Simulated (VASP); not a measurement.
Crystal: Sn.

```
Sn
1.0
     3.78715    0.00000    0.00000
    -1.89357    3.27977    0.00000
     0.00000    0.00000   12.21430
Sn
4
Cartesian
  0.0000 0.0000 0.0000
  0.0000 0.0000 6.1071
  0.0000 2.1865 9.1607
  1.8936 1.0933 3.0536
```

This isn't the form of Sn at room conditions, which is tetragonal (white tin).

| Quantity | Value |
| --- | --- |
| Program | VASP 6.6.1 |
| Task | relaxation of cell and atoms |
| Functional | PBE |
| Potentials or basis | VASP PAW PBE potentials, release 64 (Sn_d) |
| Cutoff | 600 eV |
| k mesh | 6 × 6 × 2 |
| Occupations | gaussian, width 0.1 eV |
| Spin | no spin polarisation |

At the start: pressure -7.1 GPa; volume 37.93 Å³/atom.

**Question.** How do energy, volume and symmetry change on relaxing?

**Answer.** Over 6 steps the energy falls by 300.1 meV/atom and the volume is 27.97 Å³/atom (-26.3 %); space group P6_3/mmc (No. 194, to 0.1 Å) before and after.

Step by step:
```
step  energy change (eV)  largest force (eV/Å)  pressure (GPa)  volume (Å³)
   1              0.0000                0.0000           -7.10       151.71
   2             -1.1462                0.0000           -2.34       117.70
   3             -1.1980                0.0000            0.13       110.99
   4             -1.1977                0.0000           -0.20       111.72
   5             -1.1993                0.0000           -0.15       111.79
   6             -1.2002                0.0000           -0.13       111.88
```

Final structure:
```cif
data_structure
_symmetry_space_group_name_H-M 'P 1'
_symmetry_Int_Tables_number 1
_cell_length_a 3.4710
_cell_length_b 3.4710
_cell_length_c 10.7226
_cell_angle_alpha 90.000
_cell_angle_beta 90.000
_cell_angle_gamma 120.000
_cell_volume 111.88
loop_
_atom_site_label
_atom_site_type_symbol
_atom_site_fract_x
_atom_site_fract_y
_atom_site_fract_z
_atom_site_occupancy
Sn1 Sn 0.00000 0.00000 0.00000 1
Sn2 Sn 0.00000 0.00000 0.50000 1
Sn3 Sn 0.33333 0.66667 0.75000 1
Sn4 Sn 0.66667 0.33333 0.25000 1
```

Caveat: the volume moved by over 15 % at a fixed basis, so the end points are rough.

Time and hardware: the PBE cell relaxation behind this (4 atoms in its input) took 2.5 min of wall time on one MPI rank of Intel Xeon 6975P-C (Granite Rapids). The command was `mpirun -np 1 vasp_std > vasp.out`. The host was shared with other jobs, which can slow a run.
